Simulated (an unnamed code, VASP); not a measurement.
**Two plane-wave programs on KF**

The input INCAR:

```
SYSTEM = KF
PREC     = Accurate       ! precision mode
ENCUT    = 520            ! plane-wave cutoff, eV
EDIFF    = 1E-7           ! SCF threshold, eV
ISMEAR   = 0              ! smearing method
SIGMA    = 0.05           ! smearing width, eV
LREAL    = .FALSE.        ! projectors in reciprocal space
LASPH    = .TRUE.         ! aspherical terms in the spheres
NELM     = 100            ! most SCF steps
ALGO     = Normal         ! electronic algorithm
ISIF     = 2              ! what is computed and relaxed
LWAVE    = .FALSE.        ! write WAVECAR
LCHARG   = .TRUE.         ! write CHGCAR
GGA      = PE             ! functional
LELF     = .TRUE.         ! ELF
LVHAR    = .TRUE.       
NBANDS   = 15             ! bands
```

The input KPOINTS:

```
Automatic mesh
0
G
  8 8 8
  0 0 0
```

The input POSCAR:

```
KF
1.0
    0.0000000000      2.7105354767      2.9138256375
    2.8528385892      0.0000000000      2.9138256375
    2.8528385892      2.7105354767      0.0000000000
K F
1 1
Direct
    0.0000000000      0.0000000000      0.0000000000
    0.5000000000      0.5000000000      0.5000000000
```

Input for the unnamed code:

```yaml
crystal:
  lattice:
    - [0.0, 2.7105354767, 2.9138256375]
    - [2.8528385892, 0.0, 2.9138256375]
    - [2.8528385892, 2.7105354767, 0.0]
  atoms:
    - { symbol: K, position: [0.0, 0.0, 0.0] }
    - { symbol: F, position: [0.5, 0.5, 0.5] }
basis:
  ecutwfc: 520.0
kpoints:
  mp_grid: { grid: [8, 8, 8] }
hamiltonian:
  xc: pbe
scf:
  occupations: { method: gaussian, width: 0.05 }
output:
  forces: true
  stress: true
  eigenvalues: true
```

Change from the starting cell: normal strain along x +0.0525, normal strain along z +0.0750.

Alike in both runs: task single point; functional PBE; k mesh 8 × 8 × 8; occupations gaussian, width 0.05 eV; no spin polarisation.

|  | VASP | unnamed code |
| --- | --- | --- |
| version | VASP 6.6.1 | unnamed code |
| potentials or method | VASP PAW PBE potentials, release 64 (K_sv, F) | scalar-relativistic, plane waves, PAW |
| plane-wave cutoff (eV) | 520 | 520 |
| valence electrons in the cell | 16 | 16 |

|  | VASP | unnamed code | unnamed code less VASP |
| --- | --- | --- | --- |
| gap on the k mesh at the Fermi level (eV) | 5.33 | 5.34 | +0.013 |
| least direct gap on the mesh (eV) | 5.33 | 5.34 | +0.013 |
| pressure (GPa) | -2.5 | -2.5 | +0.04 |
| traceless stress, the component that is largest in VASP (GPa) | 0.96 | 0.91 | -0.051 |

The functional is the same, so the differences come from potentials, cutoffs and numerics.

Run times:

- unnamed code: 1.9 s of wall time on 1 thread of an Intel Xeon 6975P-C (Granite Rapids), started by `dft run input.yaml --threads 1 --pin off --max-ram 2048MiB --backend cpu --events-out ev --progress --plain --runs-dir out`.

Each run was timed once on a shared host, so it is rough. A time includes anything else that the run computed. The unnamed code was a development build. These times show the scale of the cost.
